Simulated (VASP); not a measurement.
# InSb (F-43m) in VASP: a series of runs

InSb is run at these levels: PBEsol; tasks: vibrations by perturbation theory.

Program: VASP 6.6.1. These are calculated values, not measurements. Logs are shortened: lines on timing, memory, paths and dates and some standing lists are left out, and cuts for length are marked.

### Step 1. The cell of the first run

Symmetry: F-43m, No. 216, cubic system. Conventional cell: a = 6.289 Å, b = 6.289 Å, c = 6.289 Å, α = 90.00°, β = 90.00°, γ = 90.00°. In (site symmetry -43m) has 4 Sb at 2.72 Å within 3.6 Å. Within 3.6 Å of Sb (site symmetry -43m) lie 4 In at 2.72 Å.

### Step 2. Vibrations by perturbation theory, PBEsol

Contents of INCAR:

```
ALGO = Normal
EDIFF = 1E-8
ENCUT = 520
GGA = PS
IBRION = 8
ISIF = 2
ISMEAR = -1
LASPH = T
LCHARG = F
LREAL = F
LWAVE = F
NELM = 80
NSW = 1
PREC = Accurate
SIGMA = 0.15
```

Contents of KPOINTS:

```
k-points
0
Gamma
  12 12 12
```

Contents of POSCAR:

```
InSb
1.0
    0.0000000000      3.1443319676      3.1443319676
    3.1443319676      0.0000000000      3.1443319676
    3.1443319676      3.1443319676      0.0000000000
In Sb
1 1
Direct
    0.0000000000      0.0000000000      0.0000000000
    0.7500000000      0.7500000000      0.7500000000
```

Potentials or basis: VASP PAW PBE potentials, release 64 (In_d, Sb).

Run with:

```bash
$ cat potpaw_PBE.64/In_d/POTCAR potpaw_PBE.64/Sb/POTCAR > POTCAR
$ mpirun -np 1 vasp_std > vasp.out
```

OUTCAR:

```text
EDIFF = 1E-8
   ENCUT = 520
   GGA = PS
   IBRION = 8
   ISIF = 2
   ISMEAR = -1
   LASPH = T
   LREAL = F
   NELM = 80
   NSW = 1
   PREC = Accurate

 ion  position               nearest neighbor table
   1  0.000  0.000  0.000-   2 2.72   2 2.72   2 2.72   2 2.72
   2  0.750  0.750  0.750-   1 2.72   1 2.72   1 2.72   1 2.72

  LATTYP: Found a face centered cubic cell.
 ALAT       =     6.2886639352

  Lattice vectors:

 A1 = (   0.0000000000,   3.1443319676,   3.1443319676)
 A2 = (   3.1443319676,   0.0000000000,   3.1443319676)
 A3 = (   3.1443319676,   3.1443319676,   0.0000000000)

Analysis of symmetry for initial positions (statically):
=====================================================================
 Subroutine PRICEL returns:
 Original cell was already a primitive cell.

 Routine SETGRP: Setting up the symmetry group for a
 face centered cubic supercell.

 Subroutine GETGRP returns: Found 24 space group operations
 (whereof 24 operations were pure point group operations)
 out of a pool of 48 trial point group operations.

The static configuration has the point symmetry T_d .

Analysis of symmetry for dynamics (positions and initial velocities):
=====================================================================
 Subroutine PRICEL returns:
 Original cell was already a primitive cell.

 Routine SETGRP: Setting up the symmetry group for a
 face centered cubic supercell.

 Subroutine GETGRP returns: Found 24 space group operations
 (whereof 24 operations were pure point group operations)
 out of a pool of 48 trial point group operations.

The dynamic configuration has the point symmetry T_d .

 Subroutine INISYM returns: Found 24 space group operations
 (whereof 24 operations are pure point group operations),
 and found     1 'primitive' translations

----------------------------------------------------------------------------------------

                                     Primitive cell

  volume of cell :      62.1749

  direct lattice vectors                    reciprocal lattice vectors
     0.000000000  3.144331968  3.144331968    -0.159016289  0.159016289  0.159016289
     3.144331968  0.000000000  3.144331968     0.159016289 -0.159016289  0.159016289
     3.144331968  3.144331968  0.000000000     0.159016289  0.159016289 -0.159016289

  length of vectors
     4.446756913  4.446756913  4.446756913     0.275424291  0.275424291  0.275424291

  position of ions in fractional coordinates (direct lattice)
     0.000000000  0.000000000  0.000000000
     0.750000000  0.750000000  0.750000000

  ion indices of the primitive-cell ions
   primitive index   ion index
                 1           1
                 2           2

----------------------------------------------------------------------------------------

 KPOINTS: k-points

Automatic generation of k-mesh.
 Grid dimensions read from file:
 generate k-points for:   12   12   12

 Generating k-lattice:

  Cartesian coordinates                     Fractional coordinates (reciprocal lattice)
    -0.013251357  0.013251357  0.013251357     0.083333333  0.000000000  0.000000000
     0.013251357 -0.013251357  0.013251357     0.000000000  0.083333333  0.000000000
     0.013251357  0.013251357 -0.013251357     0.000000000  0.000000000  0.083333333

  Length of vectors
     0.022952024  0.022952024  0.022952024

  Shift w.r.t. Gamma in fractional coordinates (k-lattice)
     0.000000000  0.000000000  0.000000000

 Subroutine IBZKPT returns following result:
 ===========================================

 Found     72 irreducible k-points:

 Following reciprocal coordinates:
            Coordinates               Weight
  0.000000  0.000000  0.000000      1.000000
  0.083333  0.000000  0.000000      8.000000
  0.166667  0.000000  0.000000      8.000000
  0.250000  0.000000  0.000000      8.000000
  0.333333  0.000000  0.000000      8.000000
  0.416667  0.000000  0.000000      8.000000
[... 16 lines left out ...]
  0.500000  0.166667  0.000000     24.000000
 -0.416667  0.166667  0.000000     24.000000
 [... further k-points ...]
   k-points           NKPTS =     72   k-points in BZ     NKDIM =     72   number of bands    NBANDS=     13
   number of dos      NEDOS =    301   number of ions     NIONS =      2
   total plane-waves  NPLWV =  46656
   dimension x,y,z NGX =    36 NGY =   36 NGZ =   36
   dimension x,y,z NGXF=    72 NGYF=   72 NGZF=   72
   ions per type =               1   1
   NGX,Y,Z   is equivalent  to a cutoff of  13.46, 13.46, 13.46 a.u.
   NGXF,Y,Z  is equivalent  to a cutoff of  26.92, 26.92, 26.92 a.u.
 SYSTEM =  unknown system
   PREC   = accura    normal or accurate (medium, high low for compatibility)
   ISTART =      0    job   : 0-new  1-cont  2-samecut
   ICHARG =      2    charge: 1-file 2-atom 10-const
   ISPIN  =      1    spin polarized calculation?
   LNONCOLLINEAR =      F non collinear calculations
   LSORBIT =      F    spin-orbit coupling
   LASPH  =      T    aspherical Exc in radial PAW
   ENCUT  =  520.0 eV  38.22 Ry    6.18 a.u.   8.27  8.27  8.27*2*pi/ulx,y,z
   NELM   =     80;   NELMIN=  2; NELMDL= -5     # of ELM steps
   EDIFF  = 0.1E-07   stopping-criterion for ELM
   LREAL  =      F    real-space projection
   EDIFFG = 0.1E-06   stopping-criterion for IOM
   NSW    =      1    number of steps for IOM
   IBRION =      8    ionic relax: 0-MD 1-quasi-New 2-CG
   NFREE  =      0    steps in history (QN), initial steepest desc. (CG)
   ISIF   =      2    stress and relaxation
   ISYM   =      2    0-nonsym 1-usesym 2-fastsym
   POTIM  = 0.5000    time-step for ionic-motion
   TEBEG  =    0.0;   TEEND  =   0.0 temperature during run
   PSTRESS=    0.0 pullay stress
   NELECT =      18.0000    total number of electrons
   NUPDOWN=      -1.0000    fix difference up-down
   EMIN   =  10.00;   EMAX   =-10.00  energy-range for DOS
   EFERMI =   0.00;   METHOD = LEGACY
   ISMEAR =    -1;   SIGMA  =   0.15  broadening in eV -4-tet -1-fermi 0-gaus
   EFERMI_NEDOS =   21; number of points for ismear=-14 and -15
   IALGO  =     38    algorithm
   IMIX   =      4    mixing-type and parameters
     AMIX     =   0.40;   BMIX     =  1.00
     AMIX_MAG =   1.60;   BMIX_MAG =  1.00
  volume/ion in A,a.u.               =      31.09       209.79
  Fermi-wavevector in a.u.,A,eV,Ry     =   1.082997  2.046568 15.958037  1.172883
  Thomas-Fermi vector in A             =   2.219052
   LORBIT       =      0    0 simple, 1 ext, 2 COOP (PROOUT), +10 PAW based schemes
   GGA     = PS    functional components
   LHFCALC =     F    Hartree Fock is set to
   AEXX    =    0.0000 exact exchange contribution
   IVDW    =     0    specifies the selected vdW correction
   LEPSILON=     F    determine dielectric tensor
   LRPA    =     F    only Hartree local field effects (RPA)
 non-spin polarized calculation
  energy-cutoff  :      520.00
  volume of cell :       62.17
 maximum number of plane-waves:      1700
 NGX is ok and might be reduce to    36

--------------------------------------- Ionic step        1  -------------------------------------------

 number of electron      18.0000001 magnetization

 Free energy of the ion-electron system (eV)
  ---------------------------------------------------
  ext. energy  EPLUGINS =         0.00000000
  ---------------------------------------------------
  free energy    TOTEN  =        -7.58021651 eV

  energy without entropy =       -7.57616630  energy(sigma->0) =       -7.57819140

 E-fermi :   6.2706     XC(G=0):  -9.2566

 val. band max:        6.2225815163   @ k =   0.0000   0.0000   0.0000
 cond. band min:       6.5928873248   @ k =   0.5000   0.0000   0.0000
 fundamental gap:      0.3703058085
 Fermi energy:         6.2706037049

 k-point     1 :       0.0000    0.0000    0.0000
  band No.  band energies     occupation
      1      -8.8093      2.00000
      2      -8.8093      2.00000
      3      -8.8093      2.00000
      4      -8.6938      2.00000
      5      -8.6938      2.00000
      6      -5.4021      2.00000
      7       5.9606      1.77524
      8       5.9606      1.77524
      9       5.9606      1.77524
     10       6.2226      1.15872
     11       8.8675      0.00000
     12       8.8675      0.00000
     13       8.8675      0.00000
[... 354 lines left out ...]
  band No.  band energies     occupation
      1      -8.8877      2.00000
      2      -8.7774      2.00000
      3      -8.7744      2.00000
      4      -8.6966      2.00000
      5      -8.6928      2.00000
      6      -3.6038      2.00000
      7      -0.0388      2.00000
      8       3.2804      2.00000
      9       4.4865      1.99999
     10       7.7809      0.00008
     11       9.6296      0.00000
     12      10.5099      0.00000
     13      12.5542      0.00000

 [... further k-points ...]

------------------------ aborting loop because EDIFF is reached ----------------------------------------

  FORCE on cell =-STRESS in cart. coord.  units (eV):
  Direction    XX          YY          ZZ          XY          YZ          ZX
  --------------------------------------------------------------------------------------
  -------------------------------------------------------------------------------------
  Total        2.3404935      2.3404935      2.3404935      0.0000000      0.0000000     -0.0000000
  in kB       60.3118774     60.3118774     60.3118774      0.0000000      0.0000000     -0.0000000
  external PRESSURE =      60.3118774 kB  Pullay stress =       0.0000000 kB

 VOLUME and BASIS-vectors are now :
 -----------------------------------------------------------------------------
  energy-cutoff  :      520.00
  volume of cell :       62.17
      direct lattice vectors                 reciprocal lattice vectors
     0.000000000  3.144331968  3.144331968    -0.159016289  0.159016289  0.159016289
     3.144331968  0.000000000  3.144331968     0.159016289 -0.159016289  0.159016289
     3.144331968  3.144331968  0.000000000     0.159016289  0.159016289 -0.159016289

 POSITION                                       TOTAL-FORCE (eV/Angst)
 -----------------------------------------------------------------------------------
      0.00000      0.00000      0.00000        -0.000000     -0.000000     -0.000000
      4.71650      4.71650      4.71650         0.000000      0.000000      0.000000
 -----------------------------------------------------------------------------------
    total drift:                                0.000000      0.000000     -0.000000

  FREE ENERGIE OF THE ION-ELECTRON SYSTEM (eV)
  ---------------------------------------------------
  free  energy   TOTEN  =        -7.5802165087 eV

  energy  without entropy=       -7.5761663011  energy(sigma->0) =       -7.57819140

[... ionic steps 2 to 3 ...]

--------------------------------------- Ionic step        4  -------------------------------------------

------------------------ aborting loop because EDIFF is reached ----------------------------------------

[... ionic steps 5 to 6 ...]

--------------------------------------- Ionic step        7  -------------------------------------------

 Free energy of the ion-electron system (eV)
  ---------------------------------------------------
  ---------------------------------------------------
  free energy    TOTEN  =        -0.02704023 eV

  energy without entropy =       -0.02704023

------------------------ aborting loop because EDIFF is reached ----------------------------------------

 INTERNAL STRAIN TENSOR  FOR ION    2  DIRECTION 1   (eV/Angst):
 -----------------------------------------------------------------------------
    -0.00391  0.00000  0.00000
     0.00000  0.00352 11.11476
     0.00000 11.11476  0.00352

 INTERNAL STRAIN TENSOR FOR ION    2 for displacements in x,y,z  (eV/Angst):
          X           Y           Z          XY          YZ          ZX
  --------------------------------------------------------------------------------
  x    -0.00000    -0.00000    -0.00000     0.00000    11.11476     0.00000
  y    -0.00000    -0.00000    -0.00000     0.00000     0.00000    11.11476
  z    -0.00000    -0.00000    -0.00000    11.11476     0.00000     0.00000

 SECOND DERIVATIVES (NOT SYMMETRIZED)
 ------------------------------------
               1X          1Y          1Z          2X          2Y          2Z
  1X    -8.682522    0.000000    0.000000    8.682522    0.000000    0.000000
  1Y     0.000000   -8.682522    0.000000    0.000000    8.682522    0.000000
  1Z     0.000000    0.000000   -8.682522    0.000000    0.000000    8.682522
  2X     8.682455    0.000000    0.000000   -8.682455    0.000000    0.000000
  2Y     0.000000    8.682455    0.000000    0.000000   -8.682455    0.000000
  2Z     0.000000    0.000000    8.682455    0.000000    0.000000   -8.682455

 Eigenvectors and eigenvalues of the dynamical matrix
 ----------------------------------------------------

   1 f  =    5.992519 THz    37.652108 2PiTHz  199.888923 cm-1    24.783057 meV
             X         Y         Z           dx          dy          dz
      0.000000  0.000000  0.000000     0.000000    0.717390    0.000000
      4.716498  4.716498  4.716498     0.000000   -0.696672    0.000000
[... 21 lines left out ...]
   6 f/i=    0.000012 THz     0.000073 2PiTHz    0.000387 cm-1     0.000048 meV
             X         Y         Z           dx          dy          dz
      0.000000  0.000000  0.000000     0.000000    0.000000   -0.696672
      4.716498  4.716498  4.716498     0.000000    0.000000   -0.717390

--------------------------------------------------------------------------------------------------------

 ELASTIC MODULI CONTR FROM IONIC RELAXATION (kBar)
 Direction    XX          YY          ZZ          XY          YZ          ZX
 --------------------------------------------------------------------------------
 XX          -0.0000     -0.0000     -0.0000      0.0000      0.0000      0.0000
 YY          -0.0000     -0.0000     -0.0000      0.0000      0.0000      0.0000
 ZZ          -0.0000     -0.0000     -0.0000      0.0000      0.0000      0.0000
 XY           0.0000      0.0000      0.0000   -368.1600      0.0000     -0.0000
 YZ           0.0000      0.0000      0.0000      0.0000   -368.1600      0.0000
 ZX           0.0000      0.0000      0.0000     -0.0000      0.0000   -368.1600
 --------------------------------------------------------------------------------
```

It took 6.4 min on 1 thread of Intel Xeon Platinum 8488C (Sapphire Rapids), shared host; peak memory 0.65 GiB.

What came out:

| Property | Result |
| --- | --- |
| Highest phonon frequency at Γ, LO-TO splitting left out | 200 cm⁻¹ |

Phonon frequencies in cm⁻¹ (negative: imaginary):
```csv
q point,frequencies
"(0.000, 0.000, 0.000)",0 0 0 200 200 200
```

Caveat: the cell stands under pressure or tension, which shifts response properties; the PAW data sets were made with another functional, which shifts forces and pressure a little; spin-orbit coupling is left out, which moves the levels of the heavy elements.

(Continued in part 2 of 2.)
